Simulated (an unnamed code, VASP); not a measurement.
Te2Mo in VASP and in the unnamed code

File INCAR:

```
SYSTEM = Te2Mo
PREC     = Accurate       ! precision mode
ENCUT    = 520            ! plane-wave cutoff, eV
EDIFF    = 1E-6           ! SCF threshold, eV
ISMEAR   = -1             ! smearing method
SIGMA    = 0.02           ! smearing width, eV
LREAL    = .FALSE.        ! projectors in reciprocal space
LASPH    = .TRUE.         ! aspherical terms in the spheres
NELM     = 60             ! most SCF steps
ALGO     = Normal         ! electronic algorithm
ISIF     = 2              ! what is computed and relaxed
LWAVE    = .FALSE.        ! write WAVECAR
LCHARG   = .FALSE.        ! write CHGCAR
LDIPOL   = .TRUE.       
IDIPOL   = 3            
DIPOL    = 0.5 0.5 0.285
GGA      = PE             ! functional
NBANDS   = 20             ! bands
```

Contents of KPOINTS:

```
Automatic mesh
0
G
  12 12 1
  0 0 0
```

File POSCAR:

```
Te2Mo
1.0
    3.5257475478      0.0000000000      0.0000000000
   -1.7628737739      3.0842292361      0.0000000000
    0.0000000000      0.0000000000     31.5341825584
Mo Te
1 2
Direct
    0.3337953159      0.6675906319      0.2854045759
    0.6664356754      0.3328713507      0.3423488931
    0.6664356754      0.3328713507      0.2284602588
```

Input for the unnamed code:

```yaml
crystal:
  lattice:
    - [3.5257475478, 0.0, 0.0]
    - [-1.7628737739, 3.0842292361, 0.0]
    - [0.0, 0.0, 31.5341825584]
  atoms:
    - { symbol: Mo, position: [0.3337953159, 0.6675906319, 0.2854045759] }
    - { symbol: Te, position: [0.6664356754, 0.3328713507, 0.3423488931] }
    - { symbol: Te, position: [0.6664356754, 0.3328713507, 0.2284602588] }
  periodic: [true, true, false]
kpoints:
  mp_grid: { grid: [12, 12, 1] }
  band_path:
    path:
      - [0.0, 0.0, 0.0]
      - [0.5, 0.0, 0.0]
      - [0.3333333333, 0.3333333333, 0.0]
      - [0.330729, 0.333333, 0.0]
      - [0.328125, 0.335938, 0.0]
    npoints: 1
hamiltonian:
  xc: pbe
scf:
  occupations: { method: fermi_dirac, width: 0.02 }
  n_extra_bands: 4
output:
  forces: true
  stress: true
  eigenvalues: true
  write_density: true
  write_potential: true
  elf: true
  volumetric_format: npy
```

Change from the starting cell: uniaxial_x strain -1.0%.

Alike in both runs: task single point; functional PBE; k mesh 12 × 12 × 1; occupations fermi-dirac, width 0.02 eV; no spin polarisation.

```csv
,VASP,unnamed code
version,VASP 6.6.1,unnamed code
potentials or method,"VASP PAW PBE potentials, release 64 (Mo_sv, Te)","plane waves, PAW"
plane-wave cutoff (eV),520,420
valence electrons in the cell,26,46
```

```tsv
	VASP	unnamed code	unnamed code less VASP
gap on the k mesh at the Fermi level (eV)	1.09	1.09	+0.001
rms of the force components (eV/Å)	0.112	0.106	-0.0064
```

Atom by atom the forces differ by 0.006 eV/Å (rms over components). With one functional, cell and mesh, what is left measures potentials, basis and numerics. VASP's potentials hold 26 valence electrons a cell and the unnamed code's 46, so a difference there can come from the potentials and not from the codes.

Neither program's run includes spin-orbit coupling.

Time and hardware:

|  | VASP | unnamed code |
| --- | --- | --- |
| wall time | not given | 17 s |
| run on | 1 core | 2 threads |
| processor | Intel Xeon 6975P-C (Granite Rapids) | AMD EPYC 7R13 (Zen 3) |
| launch command | `mpirun -np 1 vasp_std > vasp.out` | `dft run input.yaml --threads 2 --pin off --max-ram 18432MiB --backend cpu --events-out ev --progress --plain --runs-dir out` |

Each run was timed once on a shared host, so it is rough. A time includes anything else that the run computed. The unnamed code was a development build. These times show the scale of the cost.
